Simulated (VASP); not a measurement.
# Si3Ge (P-6m2) in VASP: single point with PBE

Aim: the single point of Si3Ge with PBE.

All numbers are computed with VASP 6.6.1; they aren't measurements. Logs are shortened: lines on timing, memory, paths and dates and some standing lists are left out, and cuts for length are marked.

**1. The cell of the first run**

Symmetry: P-6m2, No. 187, hexagonal system. Conventional cell: a = 3.641 Å, b = 3.641 Å, c = 6.026 Å, α = 90.00°, β = 90.00°, γ = 120.00°. Within 3.3 Å of Si (site symmetry 3m) lie 5 Si at 2.52 to 3.23 Å and 3 Ge at 2.65 Å. Within 3.3 Å of Si (site symmetry -6m2) lie 6 Si at 2.52 Å. Within 3.5 Å of Ge (site symmetry -6m2) lie 6 Si at 2.65 Å.

**2. Single point, PBE**

File INCAR:

```
ALGO = Normal
EDIFF = 1E-6
ENCUT = 500
GGA = PE
GGA_COMPAT = False
ISIF = 2
ISMEAR = 0
LASPH = True
LCHARG = False
LREAL = False
LWAVE = False
NBANDS = 21
NELM = 120
PREC = Accurate
SIGMA = 0.1
```

File KPOINTS:

```
k-points
0
Gamma
  12 12 8
```

File POSCAR:

```
Si3Ge
1.0
    3.6411686564      0.0000000000      0.0000000000
   -1.8205843282      3.1533445560      0.0000000000
    0.0000000000      0.0000000000      6.0260646721
Si Ge
3 1
Direct
    0.0000000000      0.0000000000      0.7681805645
    0.3333333333      0.6666666667      0.0000000000
    0.0000000000      0.0000000000      0.2318194355
    0.6666666667      0.3333333333      0.5000000000
```

Potentials or basis: VASP PAW PBE potentials, release 64 (Si, Ge_d).

On the command line:

```
$ cat potpaw_PBE.64/Si/POTCAR potpaw_PBE.64/Ge_d/POTCAR > POTCAR
$ mpirun -np 1 vasp_std > vasp.out
```

OUTCAR:

```text
EDIFF = 1E-6
   ENCUT = 500
   GGA = PE
   ISIF = 2
   ISMEAR = 0
   LASPH = True
   LREAL = False
   NELM = 120
   PREC = Accurate

 ion  position               nearest neighbor table
   1  0.000  0.000  0.768-   2 2.52   2 2.52   2 2.52   4 2.65   4 2.65   4 2.65   3 2.79
   2  0.333  0.667  0.000-   1 2.52   3 2.52   1 2.52   3 2.52   1 2.52   3 2.52
   3  0.000  0.000  0.232-   2 2.52   2 2.52   2 2.52   4 2.65   4 2.65   4 2.65   1 2.79
   4  0.667  0.333  0.500-   1 2.65   3 2.65   1 2.65   3 2.65   1 2.65   3 2.65

  LATTYP: Found a hexagonal cell.
 ALAT       =     3.6411686564
 C/A-ratio  =     1.6549809253

  Lattice vectors:

 A1 = (   3.6411686564,   0.0000000000,   0.0000000000)
 A2 = (  -1.8205843282,   3.1533445560,   0.0000000000)
 A3 = (   0.0000000000,   0.0000000000,   6.0260646721)

Analysis of symmetry for initial positions (statically):
=====================================================================
 Subroutine PRICEL returns:
 Original cell was already a primitive cell.

 Routine SETGRP: Setting up the symmetry group for a
 hexagonal supercell.

 Subroutine GETGRP returns: Found 12 space group operations
 (whereof 12 operations were pure point group operations)
 out of a pool of 24 trial point group operations.

The static configuration has the point symmetry D_3h.

Analysis of symmetry for dynamics (positions and initial velocities):
=====================================================================
 Subroutine PRICEL returns:
 Original cell was already a primitive cell.

 Routine SETGRP: Setting up the symmetry group for a
 hexagonal supercell.

 Subroutine GETGRP returns: Found 12 space group operations
 (whereof 12 operations were pure point group operations)
 out of a pool of 24 trial point group operations.

The dynamic configuration has the point symmetry D_3h.

 Subroutine INISYM returns: Found 12 space group operations
 (whereof 12 operations are pure point group operations),
 and found     1 'primitive' translations

----------------------------------------------------------------------------------------

                                     Primitive cell

  volume of cell :      69.1904

  direct lattice vectors                    reciprocal lattice vectors
     3.641168656  0.000000000  0.000000000     0.274637100  0.158561804  0.000000000
    -1.820584328  3.153344556  0.000000000     0.000000000  0.317123607  0.000000000
     0.000000000  0.000000000  6.026064672     0.000000000  0.000000000  0.165945780

  length of vectors
     3.641168656  3.641168656  6.026064672     0.317123607  0.317123607  0.165945780

  position of ions in fractional coordinates (direct lattice)
     0.000000000  0.000000000  0.768180564
     0.333333333  0.666666667  0.000000000
     0.000000000  0.000000000  0.231819436
     0.666666667  0.333333333  0.500000000

  ion indices of the primitive-cell ions
   primitive index   ion index
                 1           1
                 2           2
                 3           3
                 4           4

----------------------------------------------------------------------------------------

 KPOINTS: k-points

Automatic generation of k-mesh.
 Grid dimensions read from file:
 generate k-points for:   12   12    8

 Generating k-lattice:

  Cartesian coordinates                     Fractional coordinates (reciprocal lattice)
     0.022886425  0.013213484  0.000000000     0.083333333  0.000000000  0.000000000
     0.000000000  0.026426967  0.000000000     0.000000000  0.083333333  0.000000000
     0.000000000  0.000000000  0.020743222     0.000000000  0.000000000  0.125000000

  Length of vectors
     0.026426967  0.026426967  0.020743222

  Shift w.r.t. Gamma in fractional coordinates (k-lattice)
     0.000000000  0.000000000  0.000000000

 Subroutine IBZKPT returns following result:
 ===========================================

 Found     95 irreducible k-points:

 Following reciprocal coordinates:
            Coordinates               Weight
  0.000000  0.000000  0.000000      1.000000
  0.083333 -0.000000  0.000000      6.000000
  0.166667 -0.000000  0.000000      6.000000
  0.250000 -0.000000  0.000000      6.000000
  0.333333 -0.000000  0.000000      6.000000
  0.416667  0.000000  0.000000      6.000000
[... 16 lines left out ...]
  0.250000 -0.000000  0.125000     12.000000
  0.333333 -0.000000  0.125000     12.000000
 [... further k-points ...]
   k-points           NKPTS =     95   k-points in BZ     NKDIM =     95   number of bands    NBANDS=     21
   number of dos      NEDOS =    301   number of ions     NIONS =      4
   total plane-waves  NPLWV =  37632
   dimension x,y,z NGX =    28 NGY =   28 NGZ =   48
   dimension x,y,z NGXF=    56 NGYF=   56 NGZF=   96
   ions per type =               3   1
   NGX,Y,Z   is equivalent  to a cutoff of  12.78, 12.78, 13.24 a.u.
   NGXF,Y,Z  is equivalent  to a cutoff of  25.57, 25.57, 26.48 a.u.
 SYSTEM =  unknown system
   PREC   = accura    normal or accurate (medium, high low for compatibility)
   ISTART =      0    job   : 0-new  1-cont  2-samecut
   ICHARG =      2    charge: 1-file 2-atom 10-const
   ISPIN  =      1    spin polarized calculation?
   LNONCOLLINEAR =      F non collinear calculations
   LSORBIT =      F    spin-orbit coupling
   LASPH  =      T    aspherical Exc in radial PAW
   ENCUT  =  500.0 eV  36.75 Ry    6.06 a.u.   6.64  6.64 10.99*2*pi/ulx,y,z
   NELM   =    120;   NELMIN=  2; NELMDL= -5     # of ELM steps
   EDIFF  = 0.1E-05   stopping-criterion for ELM
   LREAL  =      F    real-space projection
   EDIFFG = 0.1E-04   stopping-criterion for IOM
   NSW    =      0    number of steps for IOM
   IBRION =     -1    ionic relax: 0-MD 1-quasi-New 2-CG
   NFREE  =      0    steps in history (QN), initial steepest desc. (CG)
   ISIF   =      2    stress and relaxation
   ISYM   =      2    0-nonsym 1-usesym 2-fastsym
   POTIM  = 0.5000    time-step for ionic-motion
   TEBEG  =    0.0;   TEEND  =   0.0 temperature during run
   PSTRESS=    0.0 pullay stress
   NELECT =      26.0000    total number of electrons
   NUPDOWN=      -1.0000    fix difference up-down
   EMIN   =  10.00;   EMAX   =-10.00  energy-range for DOS
   EFERMI =   0.00;   METHOD = LEGACY
   ISMEAR =     0;   SIGMA  =   0.10  broadening in eV -4-tet -1-fermi 0-gaus
   EFERMI_NEDOS =   21; number of points for ismear=-14 and -15
   IALGO  =     38    algorithm
   IMIX   =      4    mixing-type and parameters
     AMIX     =   0.40;   BMIX     =  1.00
     AMIX_MAG =   1.60;   BMIX_MAG =  1.00
  volume/ion in A,a.u.               =      17.30       116.73
  Fermi-wavevector in a.u.,A,eV,Ry     =   1.181365  2.232455 18.988594  1.395622
  Thomas-Fermi vector in A             =   2.317639
   LORBIT       =      0    0 simple, 1 ext, 2 COOP (PROOUT), +10 PAW based schemes
   GGA     = PE    functional components
   LHFCALC =     F    Hartree Fock is set to
   AEXX    =    0.0000 exact exchange contribution
   IVDW    =     0    specifies the selected vdW correction
   LEPSILON=     F    determine dielectric tensor
   LRPA    =     F    only Hartree local field effects (RPA)
 non-spin polarized calculation
 Gauss-broadening in eV      SIGMA  =   0.10
  energy-cutoff  :      500.00
  volume of cell :       69.19
 maximum number of plane-waves:      1786
 NGX is ok and might be reduce to    28

 number of electron      26.0000000 magnetization

 Free energy of the ion-electron system (eV)
  ---------------------------------------------------
  ext. energy  EPLUGINS =         0.00000000
  ---------------------------------------------------
  free energy    TOTEN  =       -19.38110830 eV

  energy without entropy =      -19.37198405  energy(sigma->0) =      -19.37654618

 E-fermi :   7.6120     XC(G=0): -10.6321

 val. band max:        7.6068059363   @ k =   0.3333   0.1667   0.3750
 cond. band min:       7.6190624757   @ k =   0.1667   0.1667   0.2500
 fundamental gap:      0.0122565395
 Fermi energy:         7.6120038988

 k-point     1 :       0.0000    0.0000    0.0000
  band No.  band energies     occupation
      1     -16.8855      2.00000
      2     -16.8855      2.00000
      3     -16.8854      2.00000
      4     -16.8854      2.00000
      5     -16.8807      2.00000
      6      -5.5947      2.00000
[... 13 lines left out ...]
     20      12.6067      0.00000
     21      13.7922      0.00000

 k-point     2 :       0.0833   -0.0000    0.0000
  band No.  band energies     occupation
      1     -16.8861      2.00000
      2     -16.8856      2.00000
      3     -16.8856      2.00000
      4     -16.8843      2.00000
      5     -16.8800      2.00000
      6      -5.4972      2.00000
[... 13 lines left out ...]
     20      12.7800      0.00000
     21      13.5946      0.00000

 k-point     3 :       0.1667   -0.0000    0.0000
  band No.  band energies     occupation
      1     -16.8879      2.00000
      2     -16.8864      2.00000
      3     -16.8860      2.00000
      4     -16.8814      2.00000
      5     -16.8781      2.00000
      6      -5.2057      2.00000
[... 13 lines left out ...]
     20      12.7655      0.00000
     21      13.0321      0.00000
[... 457 lines left out ...]
 k-point    23 :       0.2500   -0.0000    0.1250
  band No.  band energies     occupation
      1     -16.8904      2.00000
      2     -16.8875      2.00000
      3     -16.8866      2.00000
      4     -16.8774      2.00000
      5     -16.8754      2.00000
      6      -4.6636      2.00000
[... 13 lines left out ...]
     20      13.7177      0.00000
     21      14.3253      0.00000

 k-point    24 :       0.3333   -0.0000    0.1250
  band No.  band energies     occupation
      1     -16.8929      2.00000
      2     -16.8888      2.00000
      3     -16.8872      2.00000
      4     -16.8734      2.00000
      5     -16.8726      2.00000
      6      -4.0020      2.00000
[... 13 lines left out ...]
     20      15.0014      0.00000
     21      15.6148      0.00000

 [... further k-points ...]

------------------------ aborting loop because EDIFF is reached ----------------------------------------

  FORCE on cell =-STRESS in cart. coord.  units (eV):
  Direction    XX          YY          ZZ          XY          YZ          ZX
  --------------------------------------------------------------------------------------
  -------------------------------------------------------------------------------------
  Total       -0.0099619     -0.0099619     -0.0116730      0.0000000      0.0000000     -0.0000000
  in kB       -0.2306785     -0.2306785     -0.2703015      0.0000000      0.0000000     -0.0000000
  external PRESSURE =      -0.2438862 kB  Pullay stress =       0.0000000 kB

 VOLUME and BASIS-vectors are now :
 -----------------------------------------------------------------------------
  energy-cutoff  :      500.00
  volume of cell :       69.19
      direct lattice vectors                 reciprocal lattice vectors
     3.641168656  0.000000000  0.000000000     0.274637100  0.158561804  0.000000000
    -1.820584328  3.153344556  0.000000000     0.000000000  0.317123607  0.000000000
     0.000000000  0.000000000  6.026064672     0.000000000  0.000000000  0.165945780

 POSITION                                       TOTAL-FORCE (eV/Angst)
 -----------------------------------------------------------------------------------
      0.00000      0.00000      4.62911        -0.000000     -0.000000      0.006230
     -0.00000      2.10223      0.00000        -0.000000      0.000000      0.000000
      0.00000      0.00000      1.39696        -0.000000      0.000000     -0.006230
      1.82058      1.05111      3.01303         0.000000      0.000000      0.000000
 -----------------------------------------------------------------------------------
    total drift:                               -0.000002      0.000001      0.000000

  FREE ENERGIE OF THE ION-ELECTRON SYSTEM (eV)
  ---------------------------------------------------
  free  energy   TOTEN  =       -19.3811083008 eV

  energy  without entropy=      -19.3719840498  energy(sigma->0) =      -19.37654618
```

Run time: 82 s. Hardware: 1 thread of Intel Xeon 8481C, shared host; peak memory 0.26 GiB.

What came out:

| Item | Value |
| --- | --- |
| Free energy | -19.3811 eV |
| Pressure | 0.0 GPa |
| Largest force | 0.006 eV/Å |
| Band gap on the k mesh | zero (bands 13 and 14 overlap by 4.04 eV) |

Forces on the atoms (eV/Å):
```
Si   0.000  0.000  0.006
Si   0.000  0.000  0.000
Si   0.000  0.000 -0.006
Ge   0.000  0.000  0.000
```
